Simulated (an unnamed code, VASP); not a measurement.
# Two plane-wave programs on HgS

```xyz
8
Lattice="4.1964 0.0000 0.0000 -2.0982 3.6342 0.0000 0.0000 0.0000 26.1659" Properties=species:S:1:pos:R:3 pbc="T T T"
S     0.0000    2.4228    7.5000
S     2.0982    1.2114   10.9351
S     0.0000    2.4228   14.3703
S     2.0982    1.2114   17.8054
Hg    2.0982    1.2114    8.3605
Hg    0.0000    2.4228   11.7956
Hg    2.0982    1.2114   15.2307
Hg    0.0000    2.4228   18.6659
```

Alike in both runs: task single point; functional PBE; k mesh 7 × 7 × 1; occupations fermi-dirac, width 0.05 eV; no spin polarisation.

|  | VASP | unnamed code |
| --- | --- | --- |
| version | VASP 6.6.1 | unnamed code |
| potentials or method | VASP PAW PBE potentials, release 64 (S, Hg) | unnamed-code PAW |
| plane-wave cutoff (eV) | 520 | 420 |
| valence electrons in the cell | 72 | 104 |

|  | VASP | unnamed code | unnamed code less VASP |
| --- | --- | --- | --- |
| gap on the k mesh at the Fermi level (eV) | none | none | - |
| rms of the force components (eV/Å) | 0.324 | 0.325 | +0.0010 |

A gap of «none» marks a metal or a gap that the smearing closes. VASP's potentials hold 72 valence electrons a cell and the unnamed code's 104, so a difference there can come from the potentials and not from the codes.

Neither program's run includes spin-orbit coupling.

How long it took:

|  | VASP | unnamed code |
| --- | --- | --- |
| wall time | not given | 5.4 s |
| run on | 1 core | 4 threads |
| processor | Intel Xeon 6975P-C (Granite Rapids) | Arm Neoverse V1 |
| launch command | `mpirun -np 1 vasp_std > vasp.out` | `dft run input.yaml --threads 4 --pin off --max-ram 11264MiB --backend cpu --events-out ev --progress --plain --runs-dir out` |

Each run was timed once on a shared host, so it is rough. A run may also have computed things that aren't shown. The unnamed code was a development build. These times show the scale of the cost.
